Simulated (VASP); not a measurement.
InSb (zincblende type):

```xyz
2
Lattice="0.0000 3.1072 3.1072 3.1072 0.0000 3.1072 3.1072 3.1072 0.0000" Properties=species:S:1:pos:R:3 pbc="T T T"
In    0.0000    0.0000    0.0000
Sb    1.5536    1.5536    1.5536
```

- Program: VASP 6.6.1
- Task: relaxation of cell and atoms
- Functional: PBEsol
- Potentials or basis: VASP PAW PBE potentials, release 64 (In_d, Sb)
- Cutoff: 500 eV
- k mesh: 11 × 11 × 11
- Occupations: fermi-dirac, width 0.05 eV
- Spin: no spin polarisation

At the start: pressure 8.7 GPa; volume 30.00 Å³/atom.

How do energy, volume and symmetry change on relaxing?

Over 3 steps the energy falls by 110.2 meV/atom and the volume is 34.65 Å³/atom (+15.5 %); space group F-43m (No. 216, to 0.1 Å) before and after.

The path:
```csv
step,energy change (eV),largest force (eV/Å),pressure (GPa),volume (Å³)
1,0.0000,0.0000,8.71,60.00
2,-0.1619,0.0000,-2.89,75.30
3,-0.2203,0.0000,0.02,69.29
```

Final structure:
```xyz
2
Lattice="0.0000 3.2600 3.2600 3.2600 0.0000 3.2600 3.2600 3.2600 0.0000" Properties=species:S:1:pos:R:3 pbc="T T T"
In    0.0000    0.0000    0.0000
Sb    1.6300    1.6300    1.6300
```

Caveat: the volume moved by over 15 % at a fixed basis, so the end points are rough; the PAW data sets were made with another functional, which shifts forces and pressure a little.

The PBEsol cell relaxation behind this (2 atoms in its input) needed 85 s of wall time on one MPI rank of Intel Xeon 8481C. Launch command: `mpirun -np 1 vasp_std > vasp.out`. The host was shared with other jobs.
